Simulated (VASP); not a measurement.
Input of a VASP 6.6.1 run:

File INCAR:

```
SYSTEM = SiBiB3
PREC = Accurate ; ENCUT = 500
EDIFF = 1E-6 ; ISMEAR = -1
SIGMA = 0.15 ; LREAL = .False.
LASPH = .True. ; NELM = 120
ALGO = Normal ; ISIF = 2
LWAVE = .False. ; LCHARG = .False.
GGA = PE ; NBANDS = 22
GGA_COMPAT = .False.
```

The input KPOINTS:

```
Automatic mesh
0
Gamma
  2 2 2
  0.5 0.5 0.5
```

POSCAR

```
SiBiB3
1.0
    1.8682063782      3.3706134716      1.0852313824
   -0.1599055620     -1.1989280850      4.0070838691
    3.7475888748     -1.8115626181     -0.5131764732
Si B Bi
1 3 1
Direct
    0.5126040000      0.4021110000      0.9112320000
    1.0242170000      0.4028410000      0.9309610000
    0.5475010000      0.8916450000      0.9555160000
    0.5558340000      0.3984540000      1.5375920000
    1.0338170000      0.8544460000      1.4693380000
```

Potentials or basis: VASP PAW PBE potentials, release 64 (Si, B, Bi_d).

Run with:

```sh
$ cat potpaw_PBE.64/Si/POTCAR potpaw_PBE.64/B/POTCAR potpaw_PBE.64/Bi_d/POTCAR > POTCAR
$ mpirun -np 1 vasp_std > vasp.out
```

(1) Predict the largest force.

(2) Estimate the band gap on the k mesh.

Answers

(1) 13.371 eV/Å.

(2) 0.71 eV.

Caveat: the k points lie up to 0.78 Å⁻¹ apart; spin-orbit coupling is left out, which moves the levels of the heavy elements; a shifted mesh leaves out Γ, where band edges can lie; forces of over 1 eV/Å act on the atoms, so gaps and moduli don't describe the material at rest.

Timing: the PBE single point behind this (5 atoms in its input) needed 8.8 s of wall time on one MPI rank of Intel Xeon 8481C. The host was shared with other jobs.
